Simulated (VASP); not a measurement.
Here is a VASP 6.6.1 calculation.

File INCAR:

```
  ALGO = Normal
  EDIFF = 1E-6
  ENCUT = 500
  GGA = PS
  GGA_COMPAT = F
  ISIF = 2
  ISMEAR = -1
  LASPH = T
  LCHARG = F
  LREAL = F
  LWAVE = F
  NBANDS = 12
  NELM = 120
  PREC = Accurate
  SIGMA = 0.08
```

The input KPOINTS:

```
k-points
0
Gamma
  12 12 12
```

File POSCAR:

```
P
1.0
    0.0000000000      2.0642825949      2.0642825949
    2.0642825949      0.0000000000      2.0642825949
    2.0642825949      2.0642825949      0.0000000000
P
2
Direct
   -0.1250000000     -0.1250000000     -0.1250000000
    0.1250000000      0.1250000000      0.1250000000
```

Potentials or basis: VASP PAW PBE potentials, release 64 (P).

Run with:

```bash
$ cat potpaw_PBE.64/P/POTCAR > POTCAR
$ mpirun -np 1 vasp_std > vasp.out
```

(1) What does it give for the pressure?

(2) Predict the band gap on the k mesh.

Answers

(1) 278.1 GPa.

(2) zero (bands 5 and 6 overlap by 5.55 eV).

Caveat: the cell stands under pressure; the PAW data sets were made with another functional, which shifts forces and pressure a little.

Timing: the PBEsol single point behind this (2 atoms in its input) took 17 s of wall time on one MPI rank of Intel Xeon 8481C. The host was shared, so the time is rough.
